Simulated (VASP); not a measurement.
# ScAlN2 (Pmc2_1) in VASP: a series of runs

The runs below take ScAlN2 through single point, with PBE.

Program: VASP 6.6.1. These are calculated values, not measurements. Logs are shortened: lines on timing, memory, paths and dates and some standing lists are left out, and cuts for length are marked.

**1. The cell of the first run**

It takes space group Pmc2_1 (No. 26, orthorhombic). The conventional cell has a = 3.337 Å, b = 5.915 Å, c = 5.013 Å, α = 90.00°, β = 90.00°, γ = 90.00°. Sc (site symmetry m) has 4 N at 2.06 to 2.16 Å within 2.7 Å. Within 2.5 Å of Al (site symmetry m) lie 4 N at 1.89 to 1.96 Å. Within 2.5 Å of N (site symmetry m) lie 2 Al at 1.89 to 1.90 Å and 2 Sc at 2.06 Å. Within 2.6 Å of N (site symmetry m) lie 2 Al at 1.96 Å and 2 Sc at 2.14 to 2.16 Å.

**2. Single point, PBE**

File INCAR:

```
ALGO = Normal ; EDIFF = 1E-6
ENCUT = 600 ; GGA = PE
GGA_COMPAT = F ; ISIF = 2
ISMEAR = 0 ; LASPH = T
LCHARG = T ; LELF = T
LREAL = F ; LVHAR = T
LWAVE = F ; NBANDS = 34
NELM = 120 ; PREC = Accurate
SIGMA = 0.15
```

File KPOINTS:

```
k-points
0
Gamma
  4 2 3
```

File POSCAR:

```
ScAlN2
1.0
    3.3370543038      0.0000000000      0.0000000000
    0.0000000000      5.9152464021      0.0000000000
    0.0000000000      0.0000000000      5.0133776037
Sc Al N
2 2 4
Direct
    0.0000000000      0.8245969502      0.4800379351
    0.0000000000      0.1754030498     -0.0199620649
    0.5000000000      0.6603501011     -0.0043095954
    0.5000000000      0.3396498989      0.4956904046
    0.5000000000      0.6417254223      0.3743305665
    0.0000000000      0.8179703868      0.9099410939
    0.5000000000      0.3582745777      0.8743305665
    0.0000000000      0.1820296132      0.4099410939
```

Potentials or basis: VASP PAW PBE potentials, release 64 (Sc_sv, Al, N).

On the command line:

```sh
cat potpaw_PBE.64/Sc_sv/POTCAR potpaw_PBE.64/Al/POTCAR potpaw_PBE.64/N/POTCAR > POTCAR
mpirun -np 1 vasp_std > vasp.out
```

OUTCAR:

```text
EDIFF = 1E-6
   ENCUT = 600
   GGA = PE
   ISIF = 2
   ISMEAR = 0
   LASPH = T
   LREAL = F
   NELM = 120
   PREC = Accurate

 ion  position               nearest neighbor table
   1  0.000  0.825  0.480-   5 2.06   5 2.06   8 2.14   6 2.16   3 3.10   3 3.10   3 3.23   3 3.23
                             2 3.25   2 3.25   4 3.32   4 3.32
   2  0.000  0.175  0.980-   7 2.06   7 2.06   6 2.14   8 2.16   4 3.10   4 3.10   4 3.23   4 3.23
                             1 3.25   1 3.25   3 3.32   3 3.32
   3  0.500  0.660  0.996-   7 1.89   5 1.90   6 1.96   6 1.96   1 3.10   1 3.10   4 3.14   4 3.14
                             1 3.23   1 3.23   2 3.32   2 3.32
   4  0.500  0.340  0.496-   5 1.89   7 1.90   8 1.96   8 1.96   2 3.10   2 3.10   3 3.14   3 3.14
                             2 3.23   2 3.23   1 3.32   1 3.32
   5  0.500  0.642  0.374-   4 1.89   3 1.90   1 2.06   1 2.06
   6  0.000  0.818  0.910-   3 1.96   3 1.96   2 2.14   1 2.16
   7  0.500  0.358  0.874-   3 1.89   4 1.90   2 2.06   2 2.06
   8  0.000  0.182  0.410-   4 1.96   4 1.96   1 2.14   2 2.16

  LATTYP: Found a simple orthorhombic cell.
 ALAT       =     3.3370543038
 B/A-ratio  =     1.5023362365
 C/A-ratio  =     1.7725951883

  Lattice vectors:

 A1 = (  -3.3370543038,   0.0000000000,   0.0000000000)
 A2 = (   0.0000000000,   0.0000000000,   5.0133776037)
 A3 = (   0.0000000000,   5.9152464021,   0.0000000000)

Analysis of symmetry for initial positions (statically):
=====================================================================
 Subroutine PRICEL returns:
 Original cell was already a primitive cell.

 Routine SETGRP: Setting up the symmetry group for a
 simple orthorhombic supercell.

 Subroutine GETGRP returns: Found  4 space group operations
 (whereof  2 operations were pure point group operations)
 out of a pool of  8 trial point group operations.

The static configuration has the point symmetry C_1h.
 The point group associated with its full space group is C_2v.

Analysis of symmetry for dynamics (positions and initial velocities):
=====================================================================
 Subroutine PRICEL returns:
 Original cell was already a primitive cell.

 Routine SETGRP: Setting up the symmetry group for a
 simple orthorhombic supercell.

 Subroutine GETGRP returns: Found  4 space group operations
 (whereof  2 operations were pure point group operations)
 out of a pool of  8 trial point group operations.

The dynamic configuration has the point symmetry C_1h.
 The point group associated with its full space group is C_2v.

 Subroutine INISYM returns: Found  4 space group operations
 (whereof  2 operations are pure point group operations),
 and found     1 'primitive' translations

----------------------------------------------------------------------------------------

                                     Primitive cell

  volume of cell :      98.9616

  direct lattice vectors                    reciprocal lattice vectors
     3.337054304  0.000000000  0.000000000     0.299665486  0.000000000  0.000000000
     0.000000000  5.915246402  0.000000000     0.000000000  0.169054665  0.000000000
     0.000000000  0.000000000  5.013377604     0.000000000  0.000000000  0.199466324

  length of vectors
     3.337054304  5.915246402  5.013377604     0.299665486  0.169054665  0.199466324

  position of ions in fractional coordinates (direct lattice)
     0.000000000  0.824596950  0.480037935
     0.000000000  0.175403050  0.980037935
     0.500000000  0.660350101  0.995690405
     0.500000000  0.339649899  0.495690405
     0.500000000  0.641725422  0.374330566
     0.000000000  0.817970387  0.909941094
     0.500000000  0.358274578  0.874330566
     0.000000000  0.182029613  0.409941094

  ion indices of the primitive-cell ions
   primitive index   ion index
                 1           1
                 2           2
                 3           3
                 4           4
                 5           5
                 6           6
                 7           7
                 8           8

----------------------------------------------------------------------------------------

 KPOINTS: k-points

Automatic generation of k-mesh.
 Grid dimensions read from file:
 generate k-points for:    4    2    3

 Generating k-lattice:

  Cartesian coordinates                     Fractional coordinates (reciprocal lattice)
     0.074916372  0.000000000  0.000000000     0.250000000  0.000000000  0.000000000
     0.000000000  0.084527333  0.000000000     0.000000000  0.500000000  0.000000000
     0.000000000  0.000000000  0.066488775     0.000000000  0.000000000  0.333333333

  Length of vectors
     0.074916372  0.084527333  0.066488775

  Shift w.r.t. Gamma in fractional coordinates (k-lattice)
     0.000000000  0.000000000  0.000000000

 Subroutine IBZKPT returns following result:
 ===========================================

 Found     12 irreducible k-points:

 Following reciprocal coordinates:
            Coordinates               Weight
  0.000000  0.000000  0.000000      1.000000
  0.250000  0.000000  0.000000      2.000000
  0.500000  0.000000  0.000000      1.000000
  0.000000  0.500000  0.000000      1.000000
  0.250000  0.500000  0.000000      2.000000
  0.500000  0.500000  0.000000      1.000000
  0.000000  0.000000  0.333333      2.000000
  0.250000  0.000000  0.333333      4.000000
  0.500000  0.000000  0.333333      2.000000
  0.000000  0.500000  0.333333      2.000000
  0.250000  0.500000  0.333333      4.000000
  0.500000  0.500000  0.333333      2.000000
   k-points           NKPTS =     12   k-points in BZ     NKDIM =     12   number of bands    NBANDS=     34
   number of dos      NEDOS =    301   number of ions     NIONS =      8
   total plane-waves  NPLWV =  53760
   dimension x,y,z NGX =    28 NGY =   48 NGZ =   40
   dimension x,y,z NGXF=    56 NGYF=   96 NGZF=   80
   ions per type =               2   2   4
   NGX,Y,Z   is equivalent  to a cutoff of  13.95, 13.49, 13.26 a.u.
   NGXF,Y,Z  is equivalent  to a cutoff of  27.90, 26.98, 26.53 a.u.
 SYSTEM =  unknown system
   PREC   = accura    normal or accurate (medium, high low for compatibility)
   ISTART =      0    job   : 0-new  1-cont  2-samecut
   ICHARG =      2    charge: 1-file 2-atom 10-const
   ISPIN  =      1    spin polarized calculation?
   LNONCOLLINEAR =      F non collinear calculations
   LSORBIT =      F    spin-orbit coupling
   LASPH  =      T    aspherical Exc in radial PAW
   ENCUT  =  600.0 eV  44.10 Ry    6.64 a.u.   6.66 11.81 10.01*2*pi/ulx,y,z
   NELM   =    120;   NELMIN=  2; NELMDL= -5     # of ELM steps
   EDIFF  = 0.1E-05   stopping-criterion for ELM
   LREAL  =      F    real-space projection
   EDIFFG = 0.1E-04   stopping-criterion for IOM
   NSW    =      0    number of steps for IOM
   IBRION =     -1    ionic relax: 0-MD 1-quasi-New 2-CG
   NFREE  =      0    steps in history (QN), initial steepest desc. (CG)
   ISIF   =      2    stress and relaxation
   ISYM   =      2    0-nonsym 1-usesym 2-fastsym
   POTIM  = 0.5000    time-step for ionic-motion
   TEBEG  =    0.0;   TEEND  =   0.0 temperature during run
   PSTRESS=    0.0 pullay stress
   NELECT =      48.0000    total number of electrons
   NUPDOWN=      -1.0000    fix difference up-down
   EMIN   =  10.00;   EMAX   =-10.00  energy-range for DOS
   EFERMI =   0.00;   METHOD = LEGACY
   ISMEAR =     0;   SIGMA  =   0.15  broadening in eV -4-tet -1-fermi 0-gaus
   EFERMI_NEDOS =   21; number of points for ismear=-14 and -15
   IALGO  =     38    algorithm
   IMIX   =      4    mixing-type and parameters
     AMIX     =   0.40;   BMIX     =  1.00
     AMIX_MAG =   1.60;   BMIX_MAG =  1.00
  volume/ion in A,a.u.               =      12.37        83.48
  Fermi-wavevector in a.u.,A,eV,Ry     =   1.286273  2.430703 22.510806  1.654498
  Thomas-Fermi vector in A             =   2.418357
   LORBIT       =      0    0 simple, 1 ext, 2 COOP (PROOUT), +10 PAW based schemes
   GGA     = PE    functional components
   LHFCALC =     F    Hartree Fock is set to
   AEXX    =    0.0000 exact exchange contribution
   IVDW    =     0    specifies the selected vdW correction
   LEPSILON=     F    determine dielectric tensor
   LRPA    =     F    only Hartree local field effects (RPA)
 non-spin polarized calculation
 Gauss-broadening in eV      SIGMA  =   0.15
  energy-cutoff  :      600.00
  volume of cell :       98.96
 maximum number of plane-waves:      3326
 NGX is ok and might be reduce to    28
   NGX = 13   NGY = 23   NGZ = 21

 number of electron      48.0000000 magnetization

 Free energy of the ion-electron system (eV)
  ---------------------------------------------------
  ext. energy  EPLUGINS =         0.00000000
  ---------------------------------------------------
  free energy    TOTEN  =       -65.15168585 eV

  energy without entropy =      -65.15168585  energy(sigma->0) =      -65.15168585

 E-fermi :   5.0993     XC(G=0): -10.6818

 val. band max:        4.4574917200   @ k =   0.5000   0.5000   0.0000
 cond. band min:       7.4237610068   @ k =   0.5000   0.5000   0.0000
 fundamental gap:      2.9662692867
 Fermi energy:         5.0993464616

 k-point     1 :       0.0000    0.0000    0.0000
  band No.  band energies     occupation
      1     -42.9277      2.00000
      2     -42.9030      2.00000
      3     -21.7331      2.00000
      4     -21.6727      2.00000
      5     -21.5782      2.00000
      6     -21.5768      2.00000
[... 26 lines left out ...]
     33      10.5260      0.00000
     34      11.0168      0.00000

 k-point     2 :       0.2500    0.0000    0.0000
  band No.  band energies     occupation
      1     -42.9176      2.00000
      2     -42.8932      2.00000
      3     -21.7254      2.00000
      4     -21.7211      2.00000
      5     -21.6916      2.00000
      6     -21.6404      2.00000
[... 26 lines left out ...]
     33      10.9735      0.00000
     34      11.0741      0.00000
[... 331 lines left out ...]
     33      11.1226      0.00000
     34      11.3339      0.00000

 k-point    12 :       0.5000    0.5000    0.3333
  band No.  band energies     occupation
      1     -42.9014      2.00000
      2     -42.8895      2.00000
      3     -21.8451      2.00000
      4     -21.8313      2.00000
      5     -21.7093      2.00000
      6     -21.6742      2.00000
[... 26 lines left out ...]
     33      10.9915      0.00000
     34      11.1548      0.00000

------------------------ aborting loop because EDIFF is reached ----------------------------------------

  FORCE on cell =-STRESS in cart. coord.  units (eV):
  Direction    XX          YY          ZZ          XY          YZ          ZX
  --------------------------------------------------------------------------------------
  -------------------------------------------------------------------------------------
  Total        0.0916873      0.2223939      0.0638955      0.0000000      0.0000000      0.0000000
  in kB        1.4844085      3.6005344      1.0344610      0.0000000      0.0000000      0.0000000
  external PRESSURE =       2.0398013 kB  Pullay stress =       0.0000000 kB

 VOLUME and BASIS-vectors are now :
 -----------------------------------------------------------------------------
  energy-cutoff  :      600.00
  volume of cell :       98.96
      direct lattice vectors                 reciprocal lattice vectors
     3.337054304  0.000000000  0.000000000     0.299665486  0.000000000  0.000000000
     0.000000000  5.915246402  0.000000000     0.000000000  0.169054665  0.000000000
     0.000000000  0.000000000  5.013377604     0.000000000  0.000000000  0.199466324

 POSITION                                       TOTAL-FORCE (eV/Angst)
 -----------------------------------------------------------------------------------
      0.00000      4.87769      2.40661         0.000000      0.014621     -0.006114
      0.00000      1.03755      4.91330         0.000000     -0.014621     -0.006114
      1.66853      3.90613      4.99177         0.000000     -0.003200      0.006401
      1.66853      2.00911      2.48508         0.000000      0.003200      0.006401
      1.66853      3.79596      1.87666         0.000000     -0.062382     -0.036738
      0.00000      4.83850      4.56188         0.000000     -0.060057      0.036451
      1.66853      2.11928      4.38335         0.000000      0.062382     -0.036738
      0.00000      1.07675      2.05519         0.000000      0.060057      0.036451
 -----------------------------------------------------------------------------------
    total drift:                               -0.000000      0.000000      0.000153

  FREE ENERGIE OF THE ION-ELECTRON SYSTEM (eV)
  ---------------------------------------------------
  free  energy   TOTEN  =       -65.1516858470 eV

  energy  without entropy=      -65.1516858470  energy(sigma->0) =      -65.15168585
```

It took 57 s on 1 thread of Intel Xeon 8481C, shared host; peak memory 0.24 GiB.

What came out:

```
Free energy            : -65.1517 eV
Pressure               : 0.2 GPa
Largest force          : 0.072 eV/Å
Band gap on the k mesh : 2.97 eV
```

Forces in eV/Å, atoms in the order of the input:
```
Sc   0.000  0.015 -0.006
Sc   0.000 -0.015 -0.006
Al   0.000 -0.003  0.006
Al   0.000  0.003  0.006
N    0.000 -0.062 -0.037
N    0.000 -0.060  0.036
N    0.000  0.062 -0.037
N    0.000  0.060  0.036
```

Stress tensor (GPa, compression positive):
```
0.15 0.00 0.00
0.00 0.36 0.00
0.00 0.00 0.10
```

Levels at points of the mesh, in eV from the valence-band top:
```csv
k point,band 22,band 23,band 24,band 25,band 26,band 27
"(0.00, 0.00, 0.00)",-1.01,-0.83,-0.24,2.97,3.23,4.44
"(0.50, 0.00, 0.00)",-0.96,-0.79,-0.34,3.26,3.52,3.69
"(0.00, 0.50, 0.00)",-0.63,-0.43,-0.32,3.25,4.26,4.53
"(0.50, 0.50, 0.00)",-1.04,-0.44,0.00,2.97,3.61,3.80
```

Caveat: the k points lie up to 0.53 Å⁻¹ apart.

**3. Single point, PBE**

File INCAR:

```
SYSTEM = ScAlN2
PREC     = Accurate       ! precision mode
ENCUT    = 600            ! plane-wave cutoff, eV
EDIFF    = 1E-6           ! SCF threshold, eV
ISMEAR   = 0              ! smearing method
SIGMA    = 0.1            ! smearing width, eV
LREAL    = .False.        ! projectors in reciprocal space
LASPH    = .True.         ! aspherical terms in the spheres
NELM     = 120            ! most SCF steps
ALGO     = Normal         ! electronic algorithm
ISIF     = 2              ! what is computed and relaxed
LWAVE    = .False.        ! write WAVECAR
LCHARG   = .True.         ! write CHGCAR
GGA      = PE             ! functional
LELF     = .True.         ! ELF
LVHAR    = .True.       
NBANDS   = 34             ! bands
GGA_COMPAT= .False.
```

File KPOINTS:

```
Automatic mesh
0
Gamma
  4 4 2
  0 0 0
```

File POSCAR:

```
ScAlN2
1.0
   -3.3360775602      0.0000000000      0.0000000000
    0.0000000000      0.0000000000     -5.0087615589
    0.0000000000     -5.9204976488      0.0000000000
Sc Al N
2 2 4
Direct
    1.0000000000      0.5203588426      0.1753151355
    1.0000000000      0.0203588426      0.8246848645
    0.5000000000      0.0042243583      0.3398938617
    0.5000000000      0.5042243583      0.6601061383
    0.5000000000      0.6254211279      0.3582867115
    1.0000000000      0.0899956711      0.1820841964
    0.5000000000      0.1254211279      0.6417132885
    1.0000000000      0.5899956711      0.8179158036
```

Potentials or basis: VASP PAW PBE potentials, release 64 (Sc_sv, Al, N).

On the command line:

```sh
cat potpaw_PBE.64/Sc_sv/POTCAR potpaw_PBE.64/Al/POTCAR potpaw_PBE.64/N/POTCAR > POTCAR
mpirun -np 1 vasp_std > vasp.out
```

It took 84 s on 1 thread of Intel Xeon 8481C, shared host; peak memory 0.26 GiB.

Results (log left out):

```
Free energy            : -65.1588 eV
Pressure               : 0.2 GPa
Largest force          : 0.078 eV/Å
Band gap on the k mesh : 2.97 eV
```

Forces on the atoms (eV/Å):
```
Sc   0.000  0.025 -0.005
Sc   0.000 -0.025 -0.005
Al   0.000  0.011 -0.013
Al   0.000 -0.011 -0.013
N    0.000 -0.070 -0.027
N    0.000 -0.063  0.046
N    0.000  0.070 -0.027
N    0.000  0.063  0.046
```

Stress tensor (GPa, compression positive):
```
0.27 0.00 0.00
0.00 0.31 0.00
0.00 0.00 0.09
```

Levels at points of the mesh, in eV from the valence-band top:
```csv
k point,band 22,band 23,band 24,band 25,band 26,band 27
"(0.00, 0.00, 0.00)",-1.01,-0.83,-0.23,2.97,3.23,4.43
"(0.50, 0.00, 0.00)",-0.96,-0.79,-0.35,3.26,3.51,3.68
"(0.00, 0.50, 0.00)",-0.95,-0.94,-0.94,3.80,3.80,4.92
"(0.50, 0.50, 0.00)",-0.95,-0.70,-0.70,3.78,3.78,4.44
"(0.00, 0.00, 0.50)",-0.62,-0.43,-0.32,3.25,4.26,4.52
"(0.50, 0.00, 0.50)",-1.05,-0.43,0.00,2.97,3.61,3.80
"(0.00, 0.50, 0.50)",-0.73,-0.66,-0.66,4.30,4.30,4.87
"(0.50, 0.50, 0.50)",-1.05,-0.46,-0.46,3.60,3.60,4.42
```

Caveat: the k points lie up to 0.53 Å⁻¹ apart. A k mesh can miss the band edges.
